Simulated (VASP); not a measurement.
# Al3GaAs4 (I-42m) in VASP: single point with PBE

Aim: the single point of Al3GaAs4 with PBE.

Everything below comes from runs of VASP 6.6.1. Logs are shortened: lines on timing, memory, paths and dates and some standing lists are left out, and cuts for length are marked.

### Step 1. The cell of the first run

It takes space group I-42m (No. 121, tetragonal). The conventional cell has a = 5.676 Å, b = 5.676 Å, c = 11.352 Å, α = 90.00°, β = 90.00°, γ = 90.00°. Within 3.2 Å of Al (site symmetry -4) lie 4 As at 2.46 Å. Al (site symmetry -42m) has 4 As at 2.46 Å within 3.2 Å. As (site symmetry m) has 3 Al at 2.46 Å and 1 Ga at 2.46 Å within 3.2 Å. Ga (site symmetry -42m) has 4 As at 2.46 Å within 3.2 Å.

### Step 2. Single point, PBE

Input file INCAR:

```
PREC = Accurate
ENCUT = 520
EDIFF = 1E-6
ISMEAR = -1
SIGMA = 0.02
LREAL = F
LASPH = T
NELM = 80
ALGO = Normal
ISIF = 2
LWAVE = F
LCHARG = F
GGA = PE
NBANDS = 31
```

Input file KPOINTS:

```
Automatic mesh
0
Gamma
  6 6 6
```

Input file POSCAR:

```
Al3GaAs4
1.0
   -2.8380025367      2.8380025367      5.6760419462
    2.8380025367     -2.8380025367      5.6760419462
    2.8380025367      2.8380025367     -5.6760419462
Al As Ga
3 4 1
Direct
    0.7500000000      0.2500000000      0.5000000000
    0.5000000000      0.5000000000      0.0000000000
    0.2500000000      0.7500000000      0.5000000000
    0.1249423858      0.6246537848      0.0000000000
    0.8750576142      0.8750576142      0.4997113990
    0.6246537848      0.1249423858      0.0000000000
    0.3753462152      0.3753462152      0.5002886010
    0.0000000000      0.0000000000      0.0000000000
```

Potentials or basis: VASP PAW PBE potentials, release 64 (Al, As, Ga_d).

Run with:

```bash
$ cat potpaw_PBE.64/Al/POTCAR potpaw_PBE.64/As/POTCAR potpaw_PBE.64/Ga_d/POTCAR > POTCAR
$ mpirun -np 1 vasp_std > vasp.out
```

OUTCAR:

```text
PREC = Accurate
   ENCUT = 520
   EDIFF = 1E-6
   ISMEAR = -1
   LREAL = F
   LASPH = T
   NELM = 80
   ISIF = 2
   GGA = PE

 ion  position               nearest neighbor table
   1  0.750  0.250  0.500-   5 2.46   6 2.46   4 2.46   7 2.46
   2  0.500  0.500  0.000-   7 2.46   5 2.46   6 2.46   4 2.46
   3  0.250  0.750  0.500-   5 2.46   4 2.46   6 2.46   7 2.46
   4  0.125  0.625  0.000-   3 2.46   1 2.46   2 2.46   8 2.46
   5  0.875  0.875  0.500-   1 2.46   3 2.46   2 2.46   8 2.46
   6  0.625  0.125  0.000-   1 2.46   3 2.46   2 2.46   8 2.46
   7  0.375  0.375  0.500-   1 2.46   3 2.46   2 2.46   8 2.46
   8  0.000  0.000  0.000-   7 2.46   4 2.46   6 2.46   5 2.46

  LATTYP: Found a body centered tetragonal cell.
 ALAT       =     5.6760050734
 C/A-ratio  =     2.0000129925

  Lattice vectors:

 A1 = (  -2.8380025367,   2.8380025367,   5.6760419462)
 A2 = (   2.8380025367,  -2.8380025367,   5.6760419462)
 A3 = (   2.8380025367,   2.8380025367,  -5.6760419462)

Analysis of symmetry for initial positions (statically):
=====================================================================
 Subroutine PRICEL returns:
 Original cell was already a primitive cell.

 Routine SETGRP: Setting up the symmetry group for a
 body centered tetragonal supercell.

 Subroutine GETGRP returns: Found  8 space group operations
 (whereof  8 operations were pure point group operations)
 out of a pool of 16 trial point group operations.

The static configuration has the point symmetry D_2d.

Analysis of symmetry for dynamics (positions and initial velocities):
=====================================================================
 Subroutine PRICEL returns:
 Original cell was already a primitive cell.

 Routine SETGRP: Setting up the symmetry group for a
 body centered tetragonal supercell.

 Subroutine GETGRP returns: Found  8 space group operations
 (whereof  8 operations were pure point group operations)
 out of a pool of 16 trial point group operations.

The dynamic configuration has the point symmetry D_2d.

 Subroutine INISYM returns: Found  8 space group operations
 (whereof  8 operations are pure point group operations),
 and found     1 'primitive' translations

----------------------------------------------------------------------------------------

                                     Primitive cell

  volume of cell :     182.8652

  direct lattice vectors                    reciprocal lattice vectors
    -2.838002537  2.838002537  5.676041946     0.000000000  0.176180251  0.088089553
     2.838002537 -2.838002537  5.676041946     0.176180251  0.000000000  0.088089553
     2.838002537  2.838002537 -5.676041946     0.176180251  0.176180251  0.000000000

  length of vectors
     6.951688210  6.951688210  6.951688210     0.196975253  0.196975253  0.249156501

  position of ions in fractional coordinates (direct lattice)
     0.750000000  0.250000000  0.500000000
     0.500000000  0.500000000  0.000000000
     0.250000000  0.750000000  0.500000000
     0.124942386  0.624653785  0.000000000
     0.875057614  0.875057614  0.499711399
     0.624653785  0.124942386  0.000000000
     0.375346215  0.375346215  0.500288601
     0.000000000  0.000000000  0.000000000

  ion indices of the primitive-cell ions
   primitive index   ion index
                 1           1
                 2           2
                 3           3
                 4           4
                 5           5
                 6           6
                 7           7
                 8           8

----------------------------------------------------------------------------------------

 KPOINTS: Automatic mesh

Automatic generation of k-mesh.
 Grid dimensions read from file:
 generate k-points for:    6    6    6

 Generating k-lattice:

  Cartesian coordinates                     Fractional coordinates (reciprocal lattice)
     0.000000000  0.029363375  0.014681592     0.166666667  0.000000000 -0.000000000
     0.029363375  0.000000000  0.014681592     0.000000000  0.166666667 -0.000000000
     0.029363375  0.029363375  0.000000000     0.000000000  0.000000000  0.166666667

  Length of vectors
     0.032829209  0.032829209  0.041526083

  Shift w.r.t. Gamma in fractional coordinates (k-lattice)
     0.000000000  0.000000000  0.000000000

 Subroutine IBZKPT returns following result:
 ===========================================

 Found     30 irreducible k-points:

 Following reciprocal coordinates:
            Coordinates               Weight
  0.000000  0.000000  0.000000      1.000000
  0.166667  0.000000 -0.000000      8.000000
  0.333333  0.000000  0.000000      8.000000
  0.500000  0.000000  0.000000      4.000000
  0.166667  0.166667  0.000000      8.000000
  0.333333  0.166667  0.000000     16.000000
[... 16 lines left out ...]
 -0.333333 -0.333333  0.166667      8.000000
 -0.166667 -0.333333  0.166667      8.000000
 [... further k-points ...]
   k-points           NKPTS =     30   k-points in BZ     NKDIM =     30   number of bands    NBANDS=     31
   number of dos      NEDOS =    301   number of ions     NIONS =      8
   total plane-waves  NPLWV = 157464
   dimension x,y,z NGX =    54 NGY =   54 NGZ =   54
   dimension x,y,z NGXF=   108 NGYF=  108 NGZF=  108
   ions per type =               3   4   1
   NGX,Y,Z   is equivalent  to a cutoff of  12.91, 12.91, 12.91 a.u.
   NGXF,Y,Z  is equivalent  to a cutoff of  25.83, 25.83, 25.83 a.u.
 SYSTEM =  unknown system
   PREC   = accura    normal or accurate (medium, high low for compatibility)
   ISTART =      0    job   : 0-new  1-cont  2-samecut
   ICHARG =      2    charge: 1-file 2-atom 10-const
   ISPIN  =      1    spin polarized calculation?
   LNONCOLLINEAR =      F non collinear calculations
   LSORBIT =      F    spin-orbit coupling
   LASPH  =      T    aspherical Exc in radial PAW
   ENCUT  =  520.0 eV  38.22 Ry    6.18 a.u.  12.93 12.93 12.93*2*pi/ulx,y,z
   NELM   =     80;   NELMIN=  2; NELMDL= -5     # of ELM steps
   EDIFF  = 0.1E-05   stopping-criterion for ELM
   LREAL  =      F    real-space projection
   EDIFFG = 0.1E-04   stopping-criterion for IOM
   NSW    =      0    number of steps for IOM
   IBRION =     -1    ionic relax: 0-MD 1-quasi-New 2-CG
   NFREE  =      0    steps in history (QN), initial steepest desc. (CG)
   ISIF   =      2    stress and relaxation
   ISYM   =      2    0-nonsym 1-usesym 2-fastsym
   POTIM  = 0.5000    time-step for ionic-motion
   TEBEG  =    0.0;   TEEND  =   0.0 temperature during run
   PSTRESS=    0.0 pullay stress
   NELECT =      42.0000    total number of electrons
   NUPDOWN=      -1.0000    fix difference up-down
   EMIN   =  10.00;   EMAX   =-10.00  energy-range for DOS
   EFERMI =   0.00;   METHOD = LEGACY
   ISMEAR =    -1;   SIGMA  =   0.02  broadening in eV -4-tet -1-fermi 0-gaus
   EFERMI_NEDOS =   21; number of points for ismear=-14 and -15
   IALGO  =     38    algorithm
   IMIX   =      4    mixing-type and parameters
     AMIX     =   0.40;   BMIX     =  1.00
     AMIX_MAG =   1.60;   BMIX_MAG =  1.00
  volume/ion in A,a.u.               =      22.86       154.25
  Fermi-wavevector in a.u.,A,eV,Ry     =   1.002569  1.894580 13.675819  1.005144
  Thomas-Fermi vector in A             =   2.135065
   LORBIT       =      0    0 simple, 1 ext, 2 COOP (PROOUT), +10 PAW based schemes
   GGA     = PE    functional components
   LHFCALC =     F    Hartree Fock is set to
   AEXX    =    0.0000 exact exchange contribution
   IVDW    =     0    specifies the selected vdW correction
   LEPSILON=     F    determine dielectric tensor
   LRPA    =     F    only Hartree local field effects (RPA)
 non-spin polarized calculation
  energy-cutoff  :      520.00
  volume of cell :      182.87
 maximum number of plane-waves:      4956
 NGX is ok and might be reduce to    54
   NGX = 25   NGY = 25   NGZ = 25

 number of electron      41.9999995 magnetization

 Free energy of the ion-electron system (eV)
  ---------------------------------------------------
  ext. energy  EPLUGINS =         0.00000000
  ---------------------------------------------------
  free energy    TOTEN  =       -36.38065938 eV

  energy without entropy =      -36.38065938  energy(sigma->0) =      -36.38065938

 E-fermi :   4.2125     XC(G=0):  -9.1424

 val. band max:        3.8141971168   @ k =   0.0000   0.0000   0.0000
 cond. band min:       5.2783543127   @ k =   0.5000   0.5000   0.5000
 fundamental gap:      1.4641571958
 Fermi energy:         4.2125350734

 k-point     1 :       0.0000    0.0000    0.0000
  band No.  band energies     occupation
      1     -10.6858      2.00000
      2     -10.6858      2.00000
      3     -10.6848      2.00000
      4     -10.6102      2.00000
      5     -10.6098      2.00000
      6      -8.2111      2.00000
[... 23 lines left out ...]
     30       9.0513      0.00000
     31       9.3193      0.00000

 k-point     2 :       0.1667    0.0000   -0.0000
  band No.  band energies     occupation
      1     -10.6862      2.00000
      2     -10.6862      2.00000
      3     -10.6852      2.00000
      4     -10.6100      2.00000
      5     -10.6097      2.00000
      6      -8.0938      2.00000
[... 23 lines left out ...]
     30       8.6363      0.00000
     31       9.0736      0.00000

 k-point     3 :       0.3333    0.0000    0.0000
  band No.  band energies     occupation
      1     -10.6870      2.00000
      2     -10.6869      2.00000
      3     -10.6860      2.00000
      4     -10.6099      2.00000
      5     -10.6093      2.00000
      6      -7.7572      2.00000
[... 23 lines left out ...]
     30       9.1283      0.00000
     31       9.3776      0.00000

 k-point     4 :       0.5000    0.0000    0.0000
  band No.  band energies     occupation
      1     -10.6875      2.00000
      2     -10.6873      2.00000
      3     -10.6863      2.00000
      4     -10.6098      2.00000
      5     -10.6091      2.00000
      6      -7.3184      2.00000
[... 635 lines left out ...]
     30       8.7767      0.00000
     31       8.9439      0.00000

 k-point    23 :      -0.3333   -0.3333    0.1667
  band No.  band energies     occupation
      1     -10.6872      2.00000
      2     -10.6860      2.00000
      3     -10.6858      2.00000
      4     -10.6099      2.00000
      5     -10.6096      2.00000
      6      -7.6754      2.00000
[... 23 lines left out ...]
     30       9.0889      0.00000
     31       9.5712      0.00000

 k-point    24 :      -0.1667   -0.3333    0.1667
  band No.  band energies     occupation
      1     -10.6864      2.00000
      2     -10.6858      2.00000
      3     -10.6856      2.00000
      4     -10.6101      2.00000
      5     -10.6096      2.00000
      6      -7.9118      2.00000
[... 23 lines left out ...]
     30       8.5388      0.00000
     31       9.1680      0.00000

 [... further k-points ...]
[... 5 lines left out ...]
  --------------------------------------------------------------------------------------
  -------------------------------------------------------------------------------------
  Total        2.6027658      2.6027658      2.6021417      0.0000000     -0.0000000      0.0000000
  in kB       22.8041833     22.8041833     22.7987152      0.0000000     -0.0000000      0.0000000
  external PRESSURE =      22.8023606 kB  Pullay stress =       0.0000000 kB

 VOLUME and BASIS-vectors are now :
 -----------------------------------------------------------------------------
  energy-cutoff  :      520.00
  volume of cell :      182.87
      direct lattice vectors                 reciprocal lattice vectors
    -2.838002537  2.838002537  5.676041946     0.000000000  0.176180251  0.088089553
     2.838002537 -2.838002537  5.676041946     0.176180251  0.000000000  0.088089553
     2.838002537  2.838002537 -5.676041946     0.176180251  0.176180251  0.000000000

 POSITION                                       TOTAL-FORCE (eV/Angst)
 -----------------------------------------------------------------------------------
     -0.00000      2.83800      2.83802        -0.000000      0.000000      0.000000
      0.00000      0.00000      5.67604        -0.000000      0.000000      0.000000
      2.83800     -0.00000      2.83802        -0.000000      0.000000      0.000000
      1.41818     -1.41818      4.25474        -0.031060      0.031060     -0.029047
      1.41818      1.41818      7.09734        -0.031060     -0.031060      0.029047
     -1.41818      1.41818      4.25474         0.031060     -0.031060     -0.029047
      1.41982      1.41982      1.42130         0.031060      0.031060      0.029047
      0.00000      0.00000      0.00000        -0.000000      0.000000      0.000000
 -----------------------------------------------------------------------------------
    total drift:                                0.000003      0.000003     -0.000000

  FREE ENERGIE OF THE ION-ELECTRON SYSTEM (eV)
  ---------------------------------------------------
  free  energy   TOTEN  =       -36.3806593844 eV

  energy  without entropy=      -36.3806593844  energy(sigma->0) =      -36.38065938
```

Run time: 3.6 min. Hardware: 1 thread of Intel Xeon Platinum 8375C at 2.90GHz (Ice Lake), shared host; peak memory 0.49 GiB.

Results:

```yaml
Free_energy: -36.3807 eV
Pressure: 2.3 GPa
Largest_force: 0.053 eV/Å
Band_gap_on_the_k_mesh: 1.46 eV, indirect (least direct gap 1.47 eV)
```

Forces in eV/Å, atoms in the order of the input:
```
Al   0.000  0.000  0.000
Al   0.000  0.000  0.000
Al   0.000  0.000  0.000
As  -0.031  0.031 -0.029
As  -0.031 -0.031  0.029
As   0.031 -0.031 -0.029
As   0.031  0.031  0.029
Ga   0.000  0.000  0.000
```

A k mesh can miss the band edges. PBE gaps usually lie below the measured ones, often by a third to a half.
